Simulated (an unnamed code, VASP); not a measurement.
## Two plane-wave programs on Y8CO

```xyz
10
Lattice="7.3130 0.0000 0.0000 0.0000 5.6740 0.0000 0.0000 0.0000 21.9981" Properties=species:S:1:pos:R:3 pbc="T T T"
Y     0.0000    4.2555    4.0000
Y     3.6565    4.2555    4.0000
Y     1.8282    1.4185    5.0555
Y     5.4847    1.4185    5.0555
Y     1.8282    4.2555    6.8874
Y     5.4847    4.2555    6.8874
Y     0.0000    1.4185    7.9981
Y     3.6565    1.4185    7.9981
C     3.6565    1.4185   11.0581
O     3.6565    1.4185   12.2181
```

Alike in both runs: task single point; functional PBE; k mesh 4 × 5 × 1; occupations gaussian, width 0.1 eV; no spin polarisation.

|  | VASP | unnamed code |
| --- | --- | --- |
| version | VASP 6.6.1 | unnamed code |
| potentials or method | VASP PAW PBE potentials, release 64 (Y_sv, C, O) | scalar-relativistic, plane waves, PAW |
| plane-wave cutoff (eV) | 520 | 420 |
| valence electrons in the cell | 98 | 98 |

The unnamed code gave:

```
gap on the k mesh at the Fermi level (eV) : none
rms of the force components (eV/Å)        : 0.408
```

Task: Which values does VASP return?

Result: gap on the k mesh at the Fermi level (eV): none; rms of the force components (eV/Å): 0.231.

Atom by atom the forces differ by 0.206 eV/Å (rms over components). A gap of «none» marks a metal or a gap that the smearing closes. One of these differences is far larger than is usual between the two programs; its cause wasn't traced. With one functional, cell and mesh, what is left measures potentials, basis and numerics. The unnamed code's warnings: vacuum density over bound.

Noted on VASP's run: the standard files for N, O and F lose accuracy on very short bonds.

Cost of the runs:

- unnamed code: 7.2 s of wall time on 4 threads of an Intel Xeon Platinum 8488C (Sapphire Rapids), started by `dft run input.yaml --threads 4 --pin off --max-ram 12288MiB --backend cpu --events-out ev --progress --plain --runs-dir out`.

Each run was timed once on a host shared with other jobs, which can slow it. A time includes anything else that the run computed. The unnamed code was a development build. These times show the scale of the cost.
